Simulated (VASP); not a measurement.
# Fe (I4/mmm) in VASP: further runs

Fe is run at these levels: PBE; tasks: single point.

Everything below comes from runs of VASP 6.6.1. Logs are shortened: lines on timing, memory, paths and dates and some standing lists are left out, and cuts for length are marked.

## 1. The cell of the first run

The structure is tetragonal, space group I4/mmm (No. 139). The conventional cell has a = 2.817 Å, b = 2.817 Å, c = 2.847 Å, α = 90.00°, β = 90.00°, γ = 90.00°. Fe (site symmetry 4/mmm) has 14 Fe at 2.45 to 2.85 Å within 3.2 Å.

## 2. Single point, PBE, collinear spin, ferromagnetic start

File INCAR:

```
SYSTEM = Fe
ALGO = Normal
EDIFF = 1E-6
ENCUT = 520
GGA = PE
ISIF = 2
ISMEAR = 1
ISPIN = 2
LASPH = .True.
LCHARG = .False.
LMAXMIX = 4
LORBIT = 11
LREAL = .False.
LWAVE = .False.
MAGMOM = 2.4 2.4
NBANDS = 19
NELM = 150
PREC = Accurate
SIGMA = 0.1
```

File KPOINTS:

```
k-points
0
Gamma
  18 18 18
  0 0 0
```

File POSCAR:

```
Fe
1.0
    2.8170630884      0.0000000000      0.0000000000
    0.0000000000      2.8170630884      0.0000000000
    0.0000000000      0.0000000000      2.8467908898
Fe
2
Direct
    0.0000000000      0.0000000000      0.0000000000
    0.5000000000      0.5000000000      0.5000000000
```

Potentials or basis: VASP PAW PBE potentials, release 64 (Fe).

On the command line:

```
cat potpaw_PBE.64/Fe/POTCAR > POTCAR
mpirun -np 1 vasp_std > vasp.out
```

OUTCAR:

```text
SYSTEM = Fe
   EDIFF = 1E-6
   ENCUT = 520
   GGA = PE
   ISIF = 2
   ISMEAR = 1
   ISPIN = 2
   LASPH = .True.
   LORBIT = 11
   LREAL = .False.
   NELM = 150
   PREC = Accurate

 ion  position               nearest neighbor table
   1  0.000  0.000  0.000-   2 2.45   2 2.45   2 2.45   2 2.45   2 2.45   2 2.45   2 2.45   2 2.45

   2  0.500  0.500  0.500-   1 2.45   1 2.45   1 2.45   1 2.45   1 2.45   1 2.45   1 2.45   1 2.45

  LATTYP: Found a simple tetragonal cell.
 ALAT       =     2.8170630884
 C/A-ratio  =     1.0105527638

  Lattice vectors:

 A1 = (   2.8170630884,   0.0000000000,   0.0000000000)
 A2 = (   0.0000000000,   2.8170630884,   0.0000000000)
 A3 = (   0.0000000000,   0.0000000000,   2.8467908898)

Analysis of symmetry for initial positions (statically):
=====================================================================
 Subroutine PRICEL returns following result:

  LATTYP: Found a body centered tetragonal cell.
 ALAT       =     2.8170630884
 C/A-ratio  =     1.0105527638

  Lattice vectors:

 A1 = (  -1.4085315442,  -1.4085315442,  -1.4233954449)
 A2 = (   1.4085315442,   1.4085315442,  -1.4233954449)
 A3 = (   1.4085315442,  -1.4085315442,   1.4233954449)

   2 primitive cells build up your supercell.

 Routine SETGRP: Setting up the symmetry group for a
 simple tetragonal supercell.

 Subroutine GETGRP returns: Found 16 space group operations
 (whereof 16 operations were pure point group operations)
 out of a pool of 16 trial point group operations.

The static configuration has the point symmetry D_4h.

Analysis of symmetry for dynamics (positions and initial velocities):
=====================================================================
 Subroutine PRICEL returns following result:

  LATTYP: Found a body centered tetragonal cell.
 ALAT       =     2.8170630884
 C/A-ratio  =     1.0105527638

  Lattice vectors:

 A1 = (  -1.4085315442,  -1.4085315442,  -1.4233954449)
 A2 = (   1.4085315442,   1.4085315442,  -1.4233954449)
 A3 = (   1.4085315442,  -1.4085315442,   1.4233954449)

   2 primitive cells build up your supercell.

 Routine SETGRP: Setting up the symmetry group for a
 simple tetragonal supercell.

 Subroutine GETGRP returns: Found 16 space group operations
 (whereof 16 operations were pure point group operations)
 out of a pool of 16 trial point group operations.

The dynamic configuration has the point symmetry D_4h.

Analysis of structural, dynamic, and magnetic symmetry:
=====================================================================
 Subroutine PRICEL returns following result:

  LATTYP: Found a body centered tetragonal cell.
 ALAT       =     2.8170630884
 C/A-ratio  =     1.0105527638

  Lattice vectors:

 A1 = (  -1.4085315442,  -1.4085315442,  -1.4233954449)
 A2 = (   1.4085315442,   1.4085315442,  -1.4233954449)
 A3 = (   1.4085315442,  -1.4085315442,   1.4233954449)

   2 primitive cells build up your supercell.

 Routine SETGRP: Setting up the symmetry group for a
 simple tetragonal supercell.

 Subroutine GETGRP returns: Found 16 space group operations
 (whereof 16 operations were pure point group operations)
 out of a pool of 16 trial point group operations.

The overall configuration has the point symmetry D_4h.

 Subroutine INISYM returns: Found 16 space group operations
 (whereof 16 operations are pure point group operations),
 and found     2 'primitive' translations

----------------------------------------------------------------------------------------

                                     Primitive cell

  volume of cell :      11.2958

  direct lattice vectors                    reciprocal lattice vectors
    -1.408531544 -1.408531544 -1.423395445    -0.000000000 -0.354979625 -0.351272727
     1.408531544  1.408531544 -1.423395445     0.354979625  0.000000000 -0.351272727
     1.408531544 -1.408531544  1.423395445     0.354979625 -0.354979625  0.000000000

  length of vectors
     2.448259956  2.448259956  2.448259956     0.499402707  0.499402707  0.502017001

  position of ions in fractional coordinates (direct lattice)
     0.000000000  0.000000000  0.000000000

  ion indices of the primitive-cell ions
   primitive index   ion index
                 1           1

----------------------------------------------------------------------------------------

 KPOINTS: k-points

Automatic generation of k-mesh.
 Grid dimensions read from file:
 generate k-points for:   18   18   18

 Generating k-lattice:

  Cartesian coordinates                     Fractional coordinates (reciprocal lattice)
     0.019721090  0.000000000  0.000000000     0.055555556  0.000000000  0.000000000
     0.000000000  0.019721090  0.000000000     0.000000000  0.055555556  0.000000000
     0.000000000  0.000000000  0.019515152     0.000000000  0.000000000  0.055555556

  Length of vectors
     0.019721090  0.019721090  0.019515152

  Shift w.r.t. Gamma in fractional coordinates (k-lattice)
     0.000000000  0.000000000  0.000000000

 Subroutine IBZKPT returns following result:
 ===========================================

 Found    550 irreducible k-points:

 Following reciprocal coordinates:
            Coordinates               Weight
  0.000000  0.000000  0.000000      1.000000
  0.055556  0.000000  0.000000      4.000000
  0.111111  0.000000  0.000000      4.000000
  0.166667  0.000000  0.000000      4.000000
  0.222222  0.000000  0.000000      4.000000
  0.277778  0.000000  0.000000      4.000000
[... 16 lines left out ...]
  0.277778  0.111111  0.000000      8.000000
  0.333333  0.111111  0.000000      8.000000
 [... further k-points ...]
   k-points           NKPTS =    550   k-points in BZ     NKDIM =    550   number of bands    NBANDS=     19
   number of dos      NEDOS =    301   number of ions     NIONS =      2
   total plane-waves  NPLWV =  13824
   dimension x,y,z NGX =    24 NGY =   24 NGZ =   24
   dimension x,y,z NGXF=    48 NGYF=   48 NGZF=   48
   ions per type =               2
   NGX,Y,Z   is equivalent  to a cutoff of  14.16, 14.16, 14.02 a.u.
   NGXF,Y,Z  is equivalent  to a cutoff of  28.33, 28.33, 28.03 a.u.
 SYSTEM =  Fe
   PREC   = accura    normal or accurate (medium, high low for compatibility)
   ISTART =      0    job   : 0-new  1-cont  2-samecut
   ICHARG =      2    charge: 1-file 2-atom 10-const
   ISPIN  =      2    spin polarized calculation?
   LNONCOLLINEAR =      F non collinear calculations
   LSORBIT =      F    spin-orbit coupling
   LASPH  =      T    aspherical Exc in radial PAW
   ENCUT  =  520.0 eV  38.22 Ry    6.18 a.u.   5.24  5.24  5.29*2*pi/ulx,y,z
   NELM   =    150;   NELMIN=  2; NELMDL= -5     # of ELM steps
   EDIFF  = 0.1E-05   stopping-criterion for ELM
   LREAL  =      F    real-space projection
   EDIFFG = 0.1E-04   stopping-criterion for IOM
   NSW    =      0    number of steps for IOM
   IBRION =     -1    ionic relax: 0-MD 1-quasi-New 2-CG
   NFREE  =      0    steps in history (QN), initial steepest desc. (CG)
   ISIF   =      2    stress and relaxation
   ISYM   =      2    0-nonsym 1-usesym 2-fastsym
   POTIM  = 0.5000    time-step for ionic-motion
   TEBEG  =    0.0;   TEEND  =   0.0 temperature during run
   PSTRESS=    0.0 pullay stress
   NELECT =      16.0000    total number of electrons
   NUPDOWN=      -1.0000    fix difference up-down
   EMIN   =  10.00;   EMAX   =-10.00  energy-range for DOS
   EFERMI =   0.00;   METHOD = LEGACY
   ISMEAR =     1;   SIGMA  =   0.10  broadening in eV -4-tet -1-fermi 0-gaus
   EFERMI_NEDOS =   21; number of points for ismear=-14 and -15
   IALGO  =     38    algorithm
   IMIX   =      4    mixing-type and parameters
     AMIX     =   0.40;   BMIX     =  1.00
     AMIX_MAG =   1.60;   BMIX_MAG =  1.00
  volume/ion in A,a.u.               =      11.30        76.23
  Fermi-wavevector in a.u.,A,eV,Ry     =   1.459257  2.757597 28.972686  2.129432
  Thomas-Fermi vector in A             =   2.575846
   LORBIT       =     11    0 simple, 1 ext, 2 COOP (PROOUT), +10 PAW based schemes
   GGA     = PE    functional components
   LHFCALC =     F    Hartree Fock is set to
   AEXX    =    0.0000 exact exchange contribution
   IVDW    =     0    specifies the selected vdW correction
   LEPSILON=     F    determine dielectric tensor
   LRPA    =     F    only Hartree local field effects (RPA)
 spin polarized calculation
 Methfessel and Paxton  Order N= 1 SIGMA  =   0.10
  energy-cutoff  :      520.00
  volume of cell :       22.59
 maximum number of plane-waves:       632
 NGX is ok and might be reduce to    24

 number of electron      16.0000013 magnetization       4.3603249

 Free energy of the ion-electron system (eV)
  ---------------------------------------------------
  ext. energy  EPLUGINS =         0.00000000
  ---------------------------------------------------
  free energy    TOTEN  =       -16.48474228 eV

  energy without entropy =      -16.48463771  energy(sigma->0) =      -16.48470742

 E-fermi :   5.8735     XC(G=0): -13.1501

 val. band max:        5.8733206854   @ k =   0.4444   0.0556   0.0000
 cond. band min:       5.8753246204   @ k =   0.1667   0.1667   0.1111
 fundamental gap:      0.0020039350
 Fermi energy:         5.8735107015

 spin component 1

 k-point     1 :       0.0000    0.0000    0.0000
  band No.  band energies     occupation
      1      -2.5845      1.00000
      2       0.9854      1.00000
      3       1.0110      1.00000
      4       3.5492      1.00000
      5       3.5492      1.00000
      6       3.6040      1.00000
[... 505 lines left out ...]
      6       4.1911      1.00000
[... 11 lines left out ...]
     18      26.6958      0.00000
     19      26.9731      0.00000

 [... further k-points ...]

 spin component 2

 k-point     1 :       0.0000    0.0000    0.0000
  band No.  band energies     occupation
      1      -2.4153      1.00000
      2       2.8030      1.00000
      3       2.8292      1.00000
      4       5.4356      1.00000
      5       5.4356      1.00000
      6       5.5159      1.00000
[... 505 lines left out ...]
      6       6.1151     -0.00167
[... 11 lines left out ...]
     18      26.9972      0.00000
     19      27.5035      0.00000

 [... further k-points ...]
[... 5 lines left out ...]
  --------------------------------------------------------------------------------------
  -------------------------------------------------------------------------------------
  Total        0.1985577      0.1985577     -0.0081428      0.0000000      0.0000000     -0.0000000
  in kB       14.0814889     14.0814889     -0.5774817      0.0000000      0.0000000     -0.0000000
  external PRESSURE =       9.1951654 kB  Pullay stress =       0.0000000 kB

 VOLUME and BASIS-vectors are now :
 -----------------------------------------------------------------------------
  energy-cutoff  :      520.00
  volume of cell :       22.59
      direct lattice vectors                 reciprocal lattice vectors
     2.817063088  0.000000000  0.000000000     0.354979625  0.000000000  0.000000000
     0.000000000  2.817063088  0.000000000     0.000000000  0.354979625  0.000000000
     0.000000000  0.000000000  2.846790890     0.000000000  0.000000000  0.351272727

 POSITION                                       TOTAL-FORCE (eV/Angst)
 -----------------------------------------------------------------------------------
      0.00000      0.00000      0.00000        -0.000000     -0.000000      0.000000
      1.40853      1.40853      1.42340         0.000000      0.000000     -0.000000
 -----------------------------------------------------------------------------------
    total drift:                                0.000000      0.000000     -0.000000

  FREE ENERGIE OF THE ION-ELECTRON SYSTEM (eV)
  ---------------------------------------------------
  free  energy   TOTEN  =       -16.4847422783 eV

  energy  without entropy=      -16.4846377097  energy(sigma->0) =      -16.48470742

 total charge

# of ion       s       p       d       tot
------------------------------------------
    1        0.490   0.547   6.242   7.279
    2        0.490   0.547   6.242   7.279
--------------------------------------------------
tot          0.980   1.094  12.485  14.559

 magnetization (x)

# of ion       s       p       d       tot
------------------------------------------
    1       -0.013  -0.055   2.244   2.176
    2       -0.013  -0.055   2.244   2.176
--------------------------------------------------
tot         -0.026  -0.110   4.488   4.352
```

Run time: 9.4 min. Hardware: 1 thread of AMD EPYC (Zen 3), shared host; peak memory 0.39 GiB.

Results:

* Free energy: -16.4847 eV
* Pressure: 0.9 GPa
* Net moment: 4.36 μB per cell
* Site moments: Fe +2.18 μB
* Valence electrons inside the program's atomic spheres: Fe 7.28

[end of part 1 of 2]
